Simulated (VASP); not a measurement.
# Li3Si2N (P-3m1) in VASP: single point with PBE

Aim: the single point of Li3Si2N with PBE.

All numbers are computed with VASP 6.6.1; they aren't measurements. Logs are shortened: lines on timing, memory, paths and dates and some standing lists are left out, and cuts for length are marked.

### Step 1. The cell of the first run

The structure is trigonal, space group P-3m1 (No. 164). The conventional cell has a = 2.946 Å, b = 2.946 Å, c = 8.105 Å, α = 90.00°, β = 90.00°, γ = 120.00°. Li (site symmetry 3m) has 3 Si at 2.02 Å and 3 N at 2.48 Å within 2.7 Å. Within 2.7 Å of Li (site symmetry -3m) lie 6 Si at 2.05 Å. Si (site symmetry 3m) has 6 Li at 2.02 to 2.05 Å within 2.7 Å. N (site symmetry -3m) has 6 Li at 2.48 Å and 6 N at 2.95 Å and 6 Si at 3.37 Å within 3.4 Å.

The cell was generated, and may not be a known phase.

### Step 2. Single point, PBE

File INCAR:

```
SYSTEM = Li3Si2N
PREC = Accurate
ENCUT = 750
EDIFF = 1E-6
ISMEAR = 0
SIGMA = 0.1
LREAL = .FALSE.
LASPH = .TRUE.
NELM = 120
ALGO = Normal
ISIF = 2
LWAVE = .FALSE.
LCHARG = .FALSE.
GGA = PE
NBANDS = 20
GGA_COMPAT = .FALSE.
```

File KPOINTS:

```
regular mesh
0
G
  6 6 2
  0 0 0
```

File POSCAR:

```
Li3Si2N
1.0
    2.9458653200      0.0000000000      0.0000000000
   -1.4729326600      2.5511942000      0.0000000000
    0.0000000000      0.0000000000      8.1053705200
Li Si N
3 2 1
Direct
    0.6666666700      0.3333333300      0.7769010100
    0.3333333300      0.6666666700      0.2230989900
    0.0000000000      0.0000000000      0.5000000000
    0.6666666700      0.3333333300      0.3583869900
    0.3333333300      0.6666666700      0.6416130100
    0.0000000000      0.0000000000      0.0000000000
```

Potentials or basis: VASP PAW PBE potentials, release 64 (Li_sv, Si, N).

Command:

```console
> cat potpaw_PBE.64/Li_sv/POTCAR potpaw_PBE.64/Si/POTCAR potpaw_PBE.64/N/POTCAR > POTCAR
> mpirun -np 1 vasp_std > vasp.out
```

OUTCAR:

```text
SYSTEM = Li3Si2N
   PREC = Accurate
   ENCUT = 750
   EDIFF = 1E-6
   ISMEAR = 0
   LREAL = .FALSE.
   LASPH = .TRUE.
   NELM = 120
   ISIF = 2
   GGA = PE

 ion  position               nearest neighbor table
   1  0.667  0.333  0.777-   5 2.02   5 2.02   5 2.02
   2  0.333  0.667  0.223-   4 2.02   4 2.02   4 2.02
   3  0.000  0.000  0.500-   4 2.05   5 2.05   5 2.05   4 2.05   4 2.05   5 2.05
   4  0.667  0.333  0.358-   2 2.02   2 2.02   2 2.02   3 2.05   3 2.05   3 2.05   5 2.86   5 2.86
                             5 2.86
   5  0.333  0.667  0.642-   1 2.02   1 2.02   1 2.02   3 2.05   3 2.05   3 2.05   4 2.86   4 2.86
                             4 2.86
   6  0.000  0.000  0.000-

  LATTYP: Found a hexagonal cell.
 ALAT       =     2.9458653200
 C/A-ratio  =     2.7514396076

  Lattice vectors:

 A1 = (   2.9458653200,   0.0000000000,   0.0000000000)
 A2 = (  -1.4729326600,   2.5511942000,   0.0000000000)
 A3 = (   0.0000000000,   0.0000000000,   8.1053705200)

Analysis of symmetry for initial positions (statically):
=====================================================================
 Subroutine PRICEL returns:
 Original cell was already a primitive cell.

 Routine SETGRP: Setting up the symmetry group for a
 hexagonal supercell.

 Subroutine GETGRP returns: Found 12 space group operations
 (whereof 12 operations were pure point group operations)
 out of a pool of 24 trial point group operations.

The static configuration has the point symmetry D_3d.

Analysis of symmetry for dynamics (positions and initial velocities):
=====================================================================
 Subroutine PRICEL returns:
 Original cell was already a primitive cell.

 Routine SETGRP: Setting up the symmetry group for a
 hexagonal supercell.

 Subroutine GETGRP returns: Found 12 space group operations
 (whereof 12 operations were pure point group operations)
 out of a pool of 24 trial point group operations.

The dynamic configuration has the point symmetry D_3d.

 Subroutine INISYM returns: Found 12 space group operations
 (whereof 12 operations are pure point group operations),
 and found     1 'primitive' translations

----------------------------------------------------------------------------------------

                                     Primitive cell

  volume of cell :      60.9157

  direct lattice vectors                    reciprocal lattice vectors
     2.945865320  0.000000000  0.000000000     0.339458832  0.195986648  0.000000000
    -1.472932660  2.551194200  0.000000000     0.000000000  0.391973296  0.000000000
     0.000000000  0.000000000  8.105370520     0.000000000  0.000000000  0.123374989

  length of vectors
     2.945865320  2.945865317  8.105370520     0.391973296  0.391973296  0.123374989

  position of ions in fractional coordinates (direct lattice)
     0.666666670  0.333333330  0.776901010
     0.333333330  0.666666670  0.223098990
     0.000000000  0.000000000  0.500000000
     0.666666670  0.333333330  0.358386990
     0.333333330  0.666666670  0.641613010
     0.000000000  0.000000000  0.000000000

  ion indices of the primitive-cell ions
   primitive index   ion index
                 1           1
                 2           2
                 3           3
                 4           4
                 5           5
                 6           6

----------------------------------------------------------------------------------------

 KPOINTS: regular mesh

Automatic generation of k-mesh.
 Grid dimensions read from file:
 generate k-points for:    6    6    2

 Generating k-lattice:

  Cartesian coordinates                     Fractional coordinates (reciprocal lattice)
     0.056576472  0.032664441  0.000000000     0.166666667 -0.000000000  0.000000000
     0.000000000  0.065328883  0.000000000     0.000000000  0.166666667  0.000000000
     0.000000000  0.000000000  0.061687495     0.000000000  0.000000000  0.500000000

  Length of vectors
     0.065328883  0.065328883  0.061687495

  Shift w.r.t. Gamma in fractional coordinates (k-lattice)
     0.000000000  0.000000000  0.000000000

 Subroutine IBZKPT returns following result:
 ===========================================

 Found     14 irreducible k-points:

 Following reciprocal coordinates:
            Coordinates               Weight
  0.000000  0.000000  0.000000      1.000000
  0.166667 -0.000000  0.000000      6.000000
  0.333333 -0.000000  0.000000      6.000000
  0.500000  0.000000  0.000000      3.000000
  0.166667  0.166667  0.000000      6.000000
  0.333333  0.166667  0.000000     12.000000
  0.333333  0.333333  0.000000      2.000000
  0.000000  0.000000  0.500000      1.000000
  0.166667 -0.000000  0.500000      6.000000
  0.333333 -0.000000  0.500000      6.000000
  0.500000  0.000000  0.500000      3.000000
  0.166667  0.166667  0.500000      6.000000
  0.333333  0.166667  0.500000     12.000000
  0.333333  0.333333  0.500000      2.000000
   k-points           NKPTS =     14   k-points in BZ     NKDIM =     14   number of bands    NBANDS=     20
   number of dos      NEDOS =    301   number of ions     NIONS =      6
   total plane-waves  NPLWV =  56448
   dimension x,y,z NGX =    28 NGY =   28 NGZ =   72
   dimension x,y,z NGXF=    56 NGYF=   56 NGZF=  144
   ions per type =               3   2   1
   NGX,Y,Z   is equivalent  to a cutoff of  15.80, 15.80, 14.77 a.u.
   NGXF,Y,Z  is equivalent  to a cutoff of  31.60, 31.60, 29.54 a.u.
 SYSTEM =  Li3Si2N
   PREC   = accura    normal or accurate (medium, high low for compatibility)
   ISTART =      0    job   : 0-new  1-cont  2-samecut
   ICHARG =      2    charge: 1-file 2-atom 10-const
   ISPIN  =      1    spin polarized calculation?
   LNONCOLLINEAR =      F non collinear calculations
   LSORBIT =      F    spin-orbit coupling
   LASPH  =      T    aspherical Exc in radial PAW
   ENCUT  =  750.0 eV  55.12 Ry    7.42 a.u.   6.58  6.58 18.10*2*pi/ulx,y,z
   NELM   =    120;   NELMIN=  2; NELMDL= -5     # of ELM steps
   EDIFF  = 0.1E-05   stopping-criterion for ELM
   LREAL  =      F    real-space projection
   EDIFFG = 0.1E-04   stopping-criterion for IOM
   NSW    =      0    number of steps for IOM
   IBRION =     -1    ionic relax: 0-MD 1-quasi-New 2-CG
   NFREE  =      0    steps in history (QN), initial steepest desc. (CG)
   ISIF   =      2    stress and relaxation
   ISYM   =      2    0-nonsym 1-usesym 2-fastsym
   POTIM  = 0.5000    time-step for ionic-motion
   TEBEG  =    0.0;   TEEND  =   0.0 temperature during run
   PSTRESS=    0.0 pullay stress
   NELECT =      22.0000    total number of electrons
   NUPDOWN=      -1.0000    fix difference up-down
   EMIN   =  10.00;   EMAX   =-10.00  energy-range for DOS
   EFERMI =   0.00;   METHOD = LEGACY
   ISMEAR =     0;   SIGMA  =   0.10  broadening in eV -4-tet -1-fermi 0-gaus
   EFERMI_NEDOS =   21; number of points for ismear=-14 and -15
   IALGO  =     38    algorithm
   IMIX   =      4    mixing-type and parameters
     AMIX     =   0.40;   BMIX     =  1.00
     AMIX_MAG =   1.60;   BMIX_MAG =  1.00
  volume/ion in A,a.u.               =      10.15        68.51
  Fermi-wavevector in a.u.,A,eV,Ry     =   1.165841  2.203120 18.492836  1.359185
  Thomas-Fermi vector in A             =   2.302362
   LORBIT       =      0    0 simple, 1 ext, 2 COOP (PROOUT), +10 PAW based schemes
   GGA     = PE    functional components
   LHFCALC =     F    Hartree Fock is set to
   AEXX    =    0.0000 exact exchange contribution
   IVDW    =     0    specifies the selected vdW correction
   LEPSILON=     F    determine dielectric tensor
   LRPA    =     F    only Hartree local field effects (RPA)
 non-spin polarized calculation
 Gauss-broadening in eV      SIGMA  =   0.10
  energy-cutoff  :      750.00
  volume of cell :       60.92
 maximum number of plane-waves:      2892
 NGX is ok and might be reduce to    28

 number of electron      21.9999996 magnetization

 Free energy of the ion-electron system (eV)
  ---------------------------------------------------
  ext. energy  EPLUGINS =         0.00000000
  ---------------------------------------------------
  free energy    TOTEN  =       -13.99629779 eV

  energy without entropy =      -13.97771722  energy(sigma->0) =      -13.98700751

 E-fermi :   6.3192     XC(G=0): -10.5156

 val. band max:        6.3145424933   @ k =   0.5000   0.0000   0.0000
 cond. band min:       6.3300361391   @ k =   0.3333  -0.0000   0.5000
 fundamental gap:      0.0154936458
 Fermi energy:         6.3191757592

 k-point     1 :       0.0000    0.0000    0.0000
  band No.  band energies     occupation
      1     -39.9888      2.00000
      2     -39.4365      2.00000
      3     -39.4353      2.00000
      4      -6.6043      2.00000
      5      -5.7845      2.00000
      6      -3.7020      2.00000
[... 12 lines left out ...]
     19      15.3652      0.00000
     20      15.6975      0.00000

 k-point     2 :       0.1667   -0.0000    0.0000
  band No.  band energies     occupation
      1     -39.9795      2.00000
      2     -39.4298      2.00000
      3     -39.4289      2.00000
      4      -6.3220      2.00000
      5      -5.3532      2.00000
      6      -3.1787      2.00000
[... 12 lines left out ...]
     19      15.2292      0.00000
     20      15.7653      0.00000
[... 235 lines left out ...]
      3     -39.4096      2.00000
      4      -5.2895      2.00000
      5      -2.8841      2.00000
      6      -0.3285      2.00000
[... 12 lines left out ...]
     19      15.4917      0.00000
     20      16.1992      0.00000

 k-point    14 :       0.3333    0.3333    0.5000
  band No.  band energies     occupation
      1     -39.9468      2.00000
      2     -39.4064      2.00000
      3     -39.4064      2.00000
      4      -5.0917      2.00000
      5      -1.0456      2.00000
      6      -1.0456      2.00000
[... 12 lines left out ...]
     19      15.7364      0.00000
     20      17.2972      0.00000

------------------------ aborting loop because EDIFF is reached ----------------------------------------

  FORCE on cell =-STRESS in cart. coord.  units (eV):
  Direction    XX          YY          ZZ          XY          YZ          ZX
  --------------------------------------------------------------------------------------
  -------------------------------------------------------------------------------------
  Total       17.7303696     17.7303695     14.5780787      0.0000000     -0.0000000      0.0000000
  in kB      466.3361586    466.3361574    383.4260294      0.0000000     -0.0000000      0.0000000
  external PRESSURE =     438.6994485 kB  Pullay stress =       0.0000000 kB

 VOLUME and BASIS-vectors are now :
 -----------------------------------------------------------------------------
  energy-cutoff  :      750.00
  volume of cell :       60.92
      direct lattice vectors                 reciprocal lattice vectors
     2.945865320  0.000000000  0.000000000     0.339458832  0.195986648  0.000000000
    -1.472932660  2.551194200  0.000000000     0.000000000  0.391973296  0.000000000
     0.000000000  0.000000000  8.105370520     0.000000000  0.000000000  0.123374989

 POSITION                                       TOTAL-FORCE (eV/Angst)
 -----------------------------------------------------------------------------------
      1.47293      0.85040      6.29707         0.000000      0.000000      5.967395
     -0.00000      1.70080      1.80830        -0.000000     -0.000000     -5.967395
      0.00000      0.00000      4.05269        -0.000000      0.000000      0.000000
      1.47293      0.85040      2.90486         0.000000      0.000000      1.242969
     -0.00000      1.70080      5.20051        -0.000000      0.000000     -1.242969
      0.00000      0.00000      0.00000        -0.000000      0.000000      0.000000
 -----------------------------------------------------------------------------------
    total drift:                               -0.000000     -0.000000      0.000000

  FREE ENERGIE OF THE ION-ELECTRON SYSTEM (eV)
  ---------------------------------------------------
  free  energy   TOTEN  =       -13.9962977912 eV

  energy  without entropy=      -13.9777172197  energy(sigma->0) =      -13.98700751
```

Wall time 25 s (1 thread of Intel Xeon 8481C, shared host); peak memory 0.23 GiB.

What came out:

| Quantity | Value |
| --- | --- |
| Free energy | -13.9963 eV |
| Pressure | 43.9 GPa |
| Largest force | 5.967 eV/Å |
| Band gap on the k mesh | zero (bands 11 and 12 overlap by 4.29 eV) |

Forces on the atoms (eV/Å):
```
Li   0.000  0.000  5.967
Li   0.000  0.000 -5.967
Li   0.000  0.000  0.000
Si   0.000  0.000  1.243
Si   0.000  0.000 -1.243
N    0.000  0.000  0.000
```

Caveat: the k points lie up to 0.41 Å⁻¹ apart, too coarse for converged energies and pressures of a metal; forces of over 1 eV/Å act on the atoms, so gaps and moduli don't describe the material at rest.
